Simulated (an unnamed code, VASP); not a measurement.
Two plane-wave programs on LaPPt3

```xyz
10
Lattice="5.7597 0.0000 0.0000 0.0000 5.7597 0.0000 0.0000 0.0000 5.4736" Properties=species:S:1:pos:R:3 pbc="T T T"
La    0.0000    0.0000    0.0000
La    2.8798    2.8798    0.0000
P     0.0000    2.8798    3.9470
P     2.8798    0.0000    1.5266
Pt    0.0000    2.8798    0.7942
Pt    2.8798    0.0000    4.6794
Pt    1.4399    1.4399    2.7368
Pt    1.4399    4.3198    2.7368
Pt    4.3198    4.3198    2.7368
Pt    4.3198    1.4399    2.7368
```

Alike in both runs: task relaxation of cell and atoms; functional PBE; k mesh 4 × 4 × 4; occupations gaussian, width 0.1 eV; no spin polarisation.

|  | VASP | unnamed code |
| --- | --- | --- |
| version | VASP 6.6.1 | unnamed code |
| potentials or method | VASP PAW PBE potentials, release 64 (La, P, Pt) | scalar-relativistic, plane waves, PAW |
| plane-wave cutoff (eV) | 600 | 420 |
| valence electrons in the cell | 92 | 140 |

|  | VASP | unnamed code | unnamed code less VASP |
| --- | --- | --- | --- |
| gap on the k mesh at the Fermi level, each at its own relaxed structure (eV) | none | none | - |
| relaxed volume (Å³/atom) | 18.72 | 18.73 | +0.002 |
| relaxed length of the cell vector where the two differ most in proportion (Å) | 5.545 | 5.543 | -0.0019 |

A gap of «none» marks a metal or a gap that the smearing closes. VASP's potentials hold 92 valence electrons a cell and the unnamed code's 140, so a difference there can come from the potentials and not from the codes.

Spin-orbit coupling is off throughout.

Run times:

- unnamed code: 42 s of wall time on 4 threads of an Arm Neoverse V1, started by `dft run input.yaml --threads 4 --pin off --max-ram 10240MiB --backend cpu --events-out ev --progress --plain --runs-dir out`.

Each time is that of a single run on a host shared with other jobs, which can slow it. The unnamed code's time covers its whole relaxation, of 6 steps. The unnamed code was a development build. These times show the scale of the cost.
